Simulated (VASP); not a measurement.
Set up this calculation in VASP 6.6.1, as the native input.

```
Task                   : electric field gradients
Functional             : PBE
Potentials or basis    : VASP PAW PBE potentials, release 64 (Bi_d)
Cutoff                 : 520 eV
k mesh                 : 16 × 16 × 16
Occupations            : fermi-dirac, width 0.05 eV
Spin                   : no spin polarisation
Dipole correction      : no
Further INCAR settings : ALGO = Normal; EDIFF = 1e-08; NBANDS = 14
```

The structure of Bi lies in POSCAR:

```
Bi
1.0
    0.0000000000      2.5354329376      2.5354329376
    2.5354329376      0.0000000000      2.5354329376
    2.5354329376      2.5354329376      0.0000000000
Bi
1
Direct
    0.0000000000      0.0000000000      0.0000000000
```

This cell differs from its parent crystal: volume scaled by 1.025.

One way to write it, as run:

INCAR

```
PREC     = Accurate       # precision mode
ENCUT    = 520            # plane-wave cutoff, eV
EDIFF    = 1E-8           # SCF threshold, eV
ISMEAR   = -1             # smearing method
SIGMA    = 0.05           # smearing width, eV
LREAL    = F              # projectors in reciprocal space
LASPH    = T              # aspherical terms in the spheres
NELM     = 100            # most SCF steps
ALGO     = Normal         # electronic algorithm
ISIF     = 2              # what is computed and relaxed
LWAVE    = F              # write WAVECAR
LCHARG   = F              # write CHGCAR
GGA      = PE             # functional
LEFG     = T            
NBANDS   = 14             # bands
```

KPOINTS

```
regular mesh
0
Gamma
  16 16 16
```

Potentials or basis: VASP PAW PBE potentials, release 64 (Bi_d).

The run is started by

```bash
$ cat potpaw_PBE.64/Bi_d/POTCAR > POTCAR
$ mpirun -np 1 vasp_std > vasp.out
```

Results of the run:

```yaml
Pressure: -1.3 GPa
```

Caveat: without QUAD_EFG the Cq values of the log hold for a quadrupole moment of 1 mb, not for the nuclei.

Run time: 25 s on 1 thread of Intel(R) Xeon(R) 6975P-C (Granite Rapids), with other jobs on the host, peak memory 0.19 GiB.
